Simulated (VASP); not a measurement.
CuSbSe4:

```xyz
6
Lattice="4.2521 0.0000 0.0000 0.0000 4.2521 0.0000 0.0000 0.0000 8.3995" Properties=species:S:1:pos:R:3 pbc="T T T"
Cu    0.0000    0.0000    0.2802
Sb    2.1261    2.1261    2.4611
Se    2.1261    0.0000    0.7057
Se    0.0000    2.1261    0.7057
Se    2.1261    0.0000    4.8754
Se    0.0000    2.1261    4.8754
```

The cell was generated, and may not be a known phase.

- Program: VASP 6.6.1
- Task: relaxation of cell and atoms
- Functional: PBE
- Potentials or basis: VASP PAW PBE potentials, release 64 (Cu, Sb, Se)
- Cutoff: 600 eV
- k mesh: 3 × 3 × 2
- Occupations: gaussian, width 0.15 eV
- Spin: collinear spin
- Starting moments: [1.0, 0.0, 0.0, 0.0, 0.0, 0.0] μB

At the start: pressure 10.6 GPa; volume 25.31 Å³/atom.

Question: How do energy, volume and symmetry change on relaxing?

Answer: Over 14 steps the energy falls by 205.1 meV/atom and the volume is 26.91 Å³/atom (+6.3 %); space group P4mm (No. 99, to 0.1 Å) before and after; moment 0.00 μB per cell.

Step by step:
```tsv
step	energy change (eV)	largest force (eV/Å)	pressure (GPa)	volume (Å³)
1	0.0000	1.7834	10.62	151.87
2	-0.6936	0.3425	-5.03	190.93
3	-1.0344	0.4580	-1.18	174.24
4	-1.0342	0.4619	-0.95	173.77
5	-1.1098	0.4048	-0.55	170.33
6	-1.1458	0.7910	0.20	165.97
7	-1.1793	0.5365	-0.06	165.23
8	-1.1989	0.2705	-0.27	164.03
9	-1.2179	0.1943	0.32	162.15
10	-1.2182	0.2067	0.39	161.91
11	-1.2225	0.1238	-0.30	163.66
12	-1.2226	0.1353	-0.19	163.40
13	-1.2258	0.1022	-0.18	162.92
14	-1.2308	0.0619	-0.12	161.47
```

Final structure:
```
Cu Sb Se
1.0
     4.53304    0.00000    0.00000
     0.00000    4.53304    0.00000
     0.00000    0.00000    7.85812
Cu Sb Se
1 1 4
Direct
  0.00000 0.00000 0.00204
  0.50000 0.50000 0.32266
  0.50000 0.00000 0.09137
  0.00000 0.50000 0.09137
  0.50000 0.00000 0.57392
  0.00000 0.50000 0.57392
```

Caveat: the k points lie up to 0.46 Å⁻¹ apart in the final cell, too coarse for converged energies and pressures of a metal; the relaxation stopped at a loose force limit of 0.08 eV/Å, so its end isn't a converged minimum.

Run time: the PBE cell relaxation behind this (6 atoms in its input) took 27 min of wall time on one MPI rank of AMD EPYC 7R13. The command was `mpirun -np 1 vasp_std > vasp.out`. The host was shared with other jobs, which can slow a run.
